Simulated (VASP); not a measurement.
**Mg2P2O7: single point with PBE**

Mg2P2O7:

```
O Mg P
1.0
     5.05353   -0.28627    0.35714
     0.07747    5.48274   -0.54029
    -0.28685    0.21250    5.64657
O Mg P
7 2 2
Direct
  0.30863 0.47837 0.94121
  0.62135 0.98628 0.04364
  0.19495 0.08423 0.98550
  0.69147 0.44189 0.59591
  0.25564 0.31629 0.36729
  0.67282 0.46626 0.21804
  0.62913 0.70562 0.58190
  0.94174 0.18409 0.24509
  0.39106 0.17211 0.68033
  0.50331 0.72178 0.19467
  0.41932 0.21176 0.15443
```

| Quantity | Value |
| --- | --- |
| Program | VASP 6.6.1 |
| Task | single point |
| Functional | PBE |
| Potentials or basis | VASP PAW PBE potentials, release 64 (O, Mg, P) |
| Cutoff | 520 eV |
| k mesh | 3 × 3 × 3 |
| Occupations | methfessel-paxton, width 0.15 eV |
| Spin | no spin polarisation |
| Dipole correction | no |
| Further INCAR settings | ALGO = Normal; EDIFF = 1e-06; NBANDS = 39 |

- Pressure: -1.0 GPa
- Largest force: 6.501 eV/Å
- Band gap on the k mesh: 0.23 eV (least direct gap 0.30 eV)

Forces in eV/Å, atoms in the order of the input:
```
O    1.884  0.691  2.898
O    2.497  1.284  0.893
O   -0.929 -1.678  0.919
O    0.651  1.017  2.148
O   -0.529 -1.430  2.866
O    0.587 -0.926 -3.276
O    0.124 -1.841 -0.674
Mg  -2.275  0.690 -1.190
Mg   0.110  1.820  0.177
P   -1.671 -3.676  0.305
P   -0.450  4.050 -5.066
```

Stress tensor (GPa, compression positive):
```
 12.74   3.13  -2.24
  3.13 -19.02   0.07
 -2.24   0.07   3.15
```

Levels at points of the mesh, in eV from the valence-band top:
```csv
k point,band 26,band 27,band 28,band 29,band 30,band 31
"(0.00, 0.00, 0.00)",-1.38,-0.40,-0.27,0.55,1.35,2.51
```

Wall time 120 s on 1 thread of Intel(R) Xeon(R) Processor (Emerald Rapids), on a shared host, peak memory 0.28 GiB.

Caveat: semilocal functionals underestimate gaps, and a narrow one can read as zero.
